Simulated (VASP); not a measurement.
# BN (P6_3mc) in VASP: single point with PBE

Aim: the single point of BN with PBE.

All numbers are computed with VASP 6.6.1; they aren't measurements. Logs are shortened: lines on timing, memory, paths and dates and some standing lists are left out, and cuts for length are marked.

**1. The cell of the first run**

The structure is hexagonal, space group P6_3mc (No. 186). Conventional cell: a = 2.536 Å, b = 2.536 Å, c = 4.199 Å, α = 90.00°, β = 90.00°, γ = 120.00°. B (site symmetry 3m) has 4 N at 1.56 to 1.57 Å within 2.1 Å. Within 2.1 Å of N (site symmetry 3m) lie 4 B at 1.56 to 1.57 Å.

**2. Single point, PBE**

Contents of INCAR:

```
  ALGO = Normal
  EDIFF = 1E-6
  ENCUT = 600
  GGA = PE
  GGA_COMPAT = False
  ISIF = 2
  ISMEAR = 0
  LASPH = True
  LCHARG = True
  LELF = True
  LREAL = False
  LVHAR = True
  LWAVE = False
  NBANDS = 16
  NELM = 120
  PREC = Accurate
  SIGMA = 0.05
```

Contents of KPOINTS:

```
k-points
0
Gamma
  16 16 8
```

Contents of POSCAR:

```
BN
1.0
    2.5359989868      0.0000000000      0.0000000000
   -1.2679994934      2.1962395465      0.0000000000
    0.0000000000      0.0000000000      4.1989986263
B N
2 2
Direct
    0.6666666667      0.3333333333      0.0000000000
    0.3333333333      0.6666666667      0.5000000000
    0.6666666667      0.3333333333      0.3750000000
    0.3333333333      0.6666666667      0.8750000000
```

Potentials or basis: VASP PAW PBE potentials, release 64 (B, N).

Command:

```
cat potpaw_PBE.64/B/POTCAR potpaw_PBE.64/N/POTCAR > POTCAR
mpirun -np 1 vasp_std > vasp.out
```

OUTCAR:

```text
EDIFF = 1E-6
   ENCUT = 600
   GGA = PE
   ISIF = 2
   ISMEAR = 0
   LASPH = True
   LREAL = False
   NELM = 120
   PREC = Accurate

 ion  position               nearest neighbor table
   1  0.667  0.333  0.000-   4 1.56   4 1.56   4 1.56   3 1.57
   2  0.333  0.667  0.500-   3 1.56   3 1.56   3 1.56   4 1.57
   3  0.667  0.333  0.375-   2 1.56   2 1.56   2 1.56   1 1.57
   4  0.333  0.667  0.875-   1 1.56   1 1.56   1 1.56   2 1.57

  LATTYP: Found a hexagonal cell.
 ALAT       =     2.5359989868
 C/A-ratio  =     1.6557572176

  Lattice vectors:

 A1 = (   2.5359989868,   0.0000000000,   0.0000000000)
 A2 = (  -1.2679994934,   2.1962395465,   0.0000000000)
 A3 = (   0.0000000000,   0.0000000000,   4.1989986263)

Analysis of symmetry for initial positions (statically):
=====================================================================
 Subroutine PRICEL returns:
 Original cell was already a primitive cell.

 Routine SETGRP: Setting up the symmetry group for a
 hexagonal supercell.

 Subroutine GETGRP returns: Found 12 space group operations
 (whereof  6 operations were pure point group operations)
 out of a pool of 24 trial point group operations.

The static configuration has the point symmetry C_3v.
 The point group associated with its full space group is C_6v.

Analysis of symmetry for dynamics (positions and initial velocities):
=====================================================================
 Subroutine PRICEL returns:
 Original cell was already a primitive cell.

 Routine SETGRP: Setting up the symmetry group for a
 hexagonal supercell.

 Subroutine GETGRP returns: Found 12 space group operations
 (whereof  6 operations were pure point group operations)
 out of a pool of 24 trial point group operations.

The dynamic configuration has the point symmetry C_3v.
 The point group associated with its full space group is C_6v.

 Subroutine INISYM returns: Found 12 space group operations
 (whereof  6 operations are pure point group operations),
 and found     1 'primitive' translations

----------------------------------------------------------------------------------------

                                     Primitive cell

  volume of cell :      23.3870

  direct lattice vectors                    reciprocal lattice vectors
     2.535998987  0.000000000  0.000000000     0.394321924  0.227661869  0.000000000
    -1.267999493  2.196239547  0.000000000     0.000000000  0.455323738  0.000000000
     0.000000000  0.000000000  4.198998626     0.000000000  0.000000000  0.238152019

  length of vectors
     2.535998987  2.535998987  4.198998626     0.455323738  0.455323738  0.238152019

  position of ions in fractional coordinates (direct lattice)
     0.666666667  0.333333333  0.000000000
     0.333333333  0.666666667  0.500000000
     0.666666667  0.333333333  0.375000000
     0.333333333  0.666666667  0.875000000

  ion indices of the primitive-cell ions
   primitive index   ion index
                 1           1
                 2           2
                 3           3
                 4           4

----------------------------------------------------------------------------------------

 KPOINTS: k-points

Automatic generation of k-mesh.
 Grid dimensions read from file:
 generate k-points for:   16   16    8

 Generating k-lattice:

  Cartesian coordinates                     Fractional coordinates (reciprocal lattice)
     0.024645120  0.014228867  0.000000000     0.062500000  0.000000000  0.000000000
     0.000000000  0.028457734  0.000000000     0.000000000  0.062500000  0.000000000
     0.000000000  0.000000000  0.029769002     0.000000000  0.000000000  0.125000000

  Length of vectors
     0.028457734  0.028457734  0.029769002

  Shift w.r.t. Gamma in fractional coordinates (k-lattice)
     0.000000000  0.000000000  0.000000000

 Subroutine IBZKPT returns following result:
 ===========================================

 Found    150 irreducible k-points:

 Following reciprocal coordinates:
            Coordinates               Weight
  0.000000  0.000000  0.000000      1.000000
  0.062500 -0.000000  0.000000      6.000000
  0.125000 -0.000000  0.000000      6.000000
  0.187500 -0.000000  0.000000      6.000000
  0.250000 -0.000000  0.000000      6.000000
  0.312500  0.000000  0.000000      6.000000
[... 16 lines left out ...]
  0.187500  0.187500  0.000000      6.000000
  0.250000  0.187500  0.000000     12.000000
 [... further k-points ...]
   k-points           NKPTS =    150   k-points in BZ     NKDIM =    150   number of bands    NBANDS=     16
   number of dos      NEDOS =    301   number of ions     NIONS =      4
   total plane-waves  NPLWV =  14400
   dimension x,y,z NGX =    20 NGY =   20 NGZ =   36
   dimension x,y,z NGXF=    40 NGYF=   40 NGZF=   72
   ions per type =               2   2
   NGX,Y,Z   is equivalent  to a cutoff of  13.11, 13.11, 14.25 a.u.
   NGXF,Y,Z  is equivalent  to a cutoff of  26.22, 26.22, 28.51 a.u.
 SYSTEM =  unknown system
   PREC   = accura    normal or accurate (medium, high low for compatibility)
   ISTART =      0    job   : 0-new  1-cont  2-samecut
   ICHARG =      2    charge: 1-file 2-atom 10-const
   ISPIN  =      1    spin polarized calculation?
   LNONCOLLINEAR =      F non collinear calculations
   LSORBIT =      F    spin-orbit coupling
   LASPH  =      T    aspherical Exc in radial PAW
   ENCUT  =  600.0 eV  44.10 Ry    6.64 a.u.   5.07  5.07  8.39*2*pi/ulx,y,z
   NELM   =    120;   NELMIN=  2; NELMDL= -5     # of ELM steps
   EDIFF  = 0.1E-05   stopping-criterion for ELM
   LREAL  =      F    real-space projection
   EDIFFG = 0.1E-04   stopping-criterion for IOM
   NSW    =      0    number of steps for IOM
   IBRION =     -1    ionic relax: 0-MD 1-quasi-New 2-CG
   NFREE  =      0    steps in history (QN), initial steepest desc. (CG)
   ISIF   =      2    stress and relaxation
   ISYM   =      2    0-nonsym 1-usesym 2-fastsym
   POTIM  = 0.5000    time-step for ionic-motion
   TEBEG  =    0.0;   TEEND  =   0.0 temperature during run
   PSTRESS=    0.0 pullay stress
   NELECT =      16.0000    total number of electrons
   NUPDOWN=      -1.0000    fix difference up-down
   EMIN   =  10.00;   EMAX   =-10.00  energy-range for DOS
   EFERMI =   0.00;   METHOD = LEGACY
   ISMEAR =     0;   SIGMA  =   0.05  broadening in eV -4-tet -1-fermi 0-gaus
   EFERMI_NEDOS =   21; number of points for ismear=-14 and -15
   IALGO  =     38    algorithm
   IMIX   =      4    mixing-type and parameters
     AMIX     =   0.40;   BMIX     =  1.00
     AMIX_MAG =   1.60;   BMIX_MAG =  1.00
  volume/ion in A,a.u.               =       5.85        39.46
  Fermi-wavevector in a.u.,A,eV,Ry     =   1.442525  2.725977 28.312065  2.080878
  Thomas-Fermi vector in A             =   2.561035
   LORBIT       =      0    0 simple, 1 ext, 2 COOP (PROOUT), +10 PAW based schemes
   GGA     = PE    functional components
   LHFCALC =     F    Hartree Fock is set to
   AEXX    =    0.0000 exact exchange contribution
   IVDW    =     0    specifies the selected vdW correction
   LEPSILON=     F    determine dielectric tensor
   LRPA    =     F    only Hartree local field effects (RPA)
 non-spin polarized calculation
 Gauss-broadening in eV      SIGMA  =   0.05
  energy-cutoff  :      600.00
  volume of cell :       23.39
 maximum number of plane-waves:       795
   NGX = 11   NGY = 11   NGZ = 17

 number of electron      16.0000003 magnetization

 Free energy of the ion-electron system (eV)
  ---------------------------------------------------
  ext. energy  EPLUGINS =         0.00000000
  ---------------------------------------------------
  free energy    TOTEN  =       -34.82633118 eV

  energy without entropy =      -34.82633118  energy(sigma->0) =      -34.82633118

 E-fermi :   7.9786     XC(G=0): -12.8633

 val. band max:        7.6800989446   @ k =   0.0000   0.0000   0.0000
 cond. band min:      12.9581718216   @ k =   0.3125   0.3125   0.0000
 fundamental gap:      5.2780728770
 Fermi energy:         7.9786263675

 k-point     1 :       0.0000    0.0000    0.0000
  band No.  band energies     occupation
      1     -12.8384      2.00000
      2      -8.6449      2.00000
      3      -3.3279      2.00000
      4       5.5457      2.00000
      5       5.5457      2.00000
      6       7.4317      2.00000
[... 8 lines left out ...]
     15      19.6663      0.00000
     16      24.0210      0.00000

 k-point     2 :       0.0625   -0.0000    0.0000
  band No.  band energies     occupation
      1     -12.7525      2.00000
      2      -8.5786      2.00000
      3      -3.2427      2.00000
      4       5.1426      2.00000
      5       5.3796      2.00000
      6       7.3318      2.00000
[... 8 lines left out ...]
     15      19.9222      0.00000
     16      23.8904      0.00000

 k-point     3 :       0.1250   -0.0000    0.0000
  band No.  band energies     occupation
      1     -12.4964      2.00000
      2      -8.3844      2.00000
      3      -2.9889      2.00000
      4       4.0874      2.00000
      5       4.9506      2.00000
      6       6.4654      2.00000
[... 8 lines left out ...]
     15      20.6280      0.00000
     16      23.4864      0.00000

 k-point     4 :       0.1875   -0.0000    0.0000
  band No.  band energies     occupation
      1     -12.0746      2.00000
      2      -8.0791      2.00000
      3      -2.5724      2.00000
      4       2.6813      2.00000
      5       4.3970      2.00000
      6       5.2519      2.00000
[... 8 lines left out ...]
     15      21.6378      0.00000
     16      22.9609      0.00000
[... 324 lines left out ...]
 k-point    22 :       0.4375    0.1250    0.0000
  band No.  band energies     occupation
      1      -8.4958      2.00000
      2      -7.3084      2.00000
      3      -1.7332      2.00000
      4       0.0068      2.00000
      5       0.9417      2.00000
      6       1.6811      2.00000
[... 8 lines left out ...]
     15      23.9561      0.00000
     16      25.3177      0.00000

 k-point    23 :       0.1875    0.1875    0.0000
  band No.  band energies     occupation
      1     -10.6231      2.00000
      2      -7.2171      2.00000
      3      -1.1452      2.00000
      4       0.4752      2.00000
      5       1.2462      2.00000
      6       3.4732      2.00000
[... 8 lines left out ...]
     15      23.2880      0.00000
     16      23.9464      0.00000

 k-point    24 :       0.2500    0.1875    0.0000
  band No.  band energies     occupation
      1      -9.8792      2.00000
      2      -6.9617      2.00000
      3      -0.4344      2.00000
      4      -0.3579      2.00000
      5       0.4994      2.00000
      6       2.5891      2.00000
[... 8 lines left out ...]
     15      23.0240      0.00000
     16      24.2158      0.00000

 [... further k-points ...]

------------------------ aborting loop because EDIFF is reached ----------------------------------------

  FORCE on cell =-STRESS in cart. coord.  units (eV):
  Direction    XX          YY          ZZ          XY          YZ          ZX
  --------------------------------------------------------------------------------------
  -------------------------------------------------------------------------------------
  Total        1.2260852      1.2260852      1.0503442      0.0000000      0.0000000      0.0000000
  in kB       83.9956351     83.9956351     71.9561162      0.0000000      0.0000000      0.0000000
  external PRESSURE =      79.9824621 kB  Pullay stress =       0.0000000 kB

 VOLUME and BASIS-vectors are now :
 -----------------------------------------------------------------------------
  energy-cutoff  :      600.00
  volume of cell :       23.39
      direct lattice vectors                 reciprocal lattice vectors
     2.535998987  0.000000000  0.000000000     0.394321924  0.227661869  0.000000000
    -1.267999493  2.196239547  0.000000000     0.000000000  0.455323738  0.000000000
     0.000000000  0.000000000  4.198998626     0.000000000  0.000000000  0.238152019

 POSITION                                       TOTAL-FORCE (eV/Angst)
 -----------------------------------------------------------------------------------
      1.26800      0.73208      0.00000         0.000000      0.000000      0.057876
     -0.00000      1.46416      2.09950         0.000000     -0.000000      0.057876
      1.26800      0.73208      1.57462         0.000000      0.000000     -0.057876
     -0.00000      1.46416      3.67412        -0.000000     -0.000000     -0.057876
 -----------------------------------------------------------------------------------
    total drift:                                0.000000     -0.000000     -0.000241

  FREE ENERGIE OF THE ION-ELECTRON SYSTEM (eV)
  ---------------------------------------------------
  free  energy   TOTEN  =       -34.8263311774 eV

  energy  without entropy=      -34.8263311774  energy(sigma->0) =      -34.82633118
```

It took 61 s on 1 thread of Intel Xeon 8481C, shared host; peak memory 0.17 GiB.

What came out:

```yaml
Free_energy: -34.8263 eV
Pressure: 8.0 GPa
Largest_force: 0.058 eV/Å
Band_gap_on_the_k_mesh: 5.28 eV (least direct gap 8.35 eV)
```

Forces in eV/Å, atoms in the order of the input:
```
B    0.000  0.000  0.058
B    0.000  0.000  0.058
N    0.000  0.000 -0.058
N    0.000  0.000 -0.058
```

Stress tensor (GPa, compression positive):
```
8.40 0.00 0.00
0.00 8.40 0.00
0.00 0.00 7.20
```

Caveat: the cell stands under pressure. PBE gaps usually lie below the measured ones, often by a third to a half.
